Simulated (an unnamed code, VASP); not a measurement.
This is a calculation of CaF2 for the unnamed code.

File input.yaml:

```yaml
crystal:
  lattice:
    - [3.8231127094, 0.0, 0.0]
    - [0.0, 3.8231127094, 0.0]
    - [0.0, 0.0, 3.0821814832]
  atoms:
    - { symbol: Ca, position: [0.0, 0.0, 0.5] }
    - { symbol: F, position: [0.5, 0.0, 0.0] }
    - { symbol: F, position: [0.0, 0.5, 0.0] }
hamiltonian:
  xc: pbesol
  pseudopotentials: { kind: paw }
kpoints:
  mp_grid: { grid: [7, 7, 9] }
scf:
  occupations: { method: fermi_dirac, width: 0.05 }
output:
  forces: true
  stress: true
  eigenvalues: true
```

Potentials or basis: unnamed-code PAW.

Launch:

```sh
$ dft run input.yaml --threads 1 --pin off --max-ram 3584MiB --backend cpu --events-out ev --progress --plain --runs-dir out
```

Task: Set up the same calculation for VASP 6.6.1. Potentials there: VASP PAW PBE potentials, release 64 (Ca_sv, F).

Result: As run (the cutoff follows the program's own potentials):

The input INCAR:

```
SYSTEM = CaF2
  ALGO = Normal
  EDIFF = 1E-6
  ENCUT = 600
  GGA = PS
  GGA_COMPAT = .False.
  ISIF = 2
  ISMEAR = -1
  LASPH = .True.
  LCHARG = .False.
  LREAL = .False.
  LWAVE = .False.
  NBANDS = 19
  NELM = 120
  PREC = Accurate
  SIGMA = 0.05
```

KPOINTS

```
k-points
0
Gamma
  7 7 9
  0 0 0
```

Contents of POSCAR:

```
CaF2
1.0
    3.8231127094      0.0000000000      0.0000000000
    0.0000000000      3.8231127094      0.0000000000
    0.0000000000      0.0000000000      3.0821814832
Ca F
1 2
Direct
    0.0000000000      0.0000000000      0.5000000000
    0.5000000000      0.0000000000      0.0000000000
    0.0000000000      0.5000000000      0.0000000000
```

Potentials or basis: VASP PAW PBE potentials, release 64 (Ca_sv, F).

Launch:

```sh
$ cat potpaw_PBE.64/Ca_sv/POTCAR potpaw_PBE.64/F/POTCAR > POTCAR
$ mpirun -np 1 vasp_std > vasp.out
```

Both were run:

|  | VASP | unnamed code | unnamed code less VASP |
| --- | --- | --- | --- |
| gap on the k mesh at the Fermi level (eV) | 5.08 | 5.09 | +0.011 |
| least direct gap on the mesh (eV) | 5.59 | 5.60 | +0.010 |
| pressure (GPa) | -7.1 | -7.2 | -0.06 |
| traceless stress, the component that is largest in VASP (GPa) | -0.40 | -0.50 | -0.092 |

VASP's potentials were made for PBE, not for PBEsol.

Noted on the unnamed code's run: odd divisions of the mesh miss points on the zone boundary, where band edges often lie, so the gap on the mesh can be too wide.

Time and hardware:

- unnamed code: 1.5 s of wall time on 2 threads of an Intel Xeon at 2.7 GHz, started by `dft run input.yaml --threads 2 --pin off --max-ram 5632MiB --backend cpu --events-out ev --progress --plain --runs-dir out`.

Each run was timed once on a shared host, so it is rough. A time includes anything else that the run computed. The unnamed code was a development build.
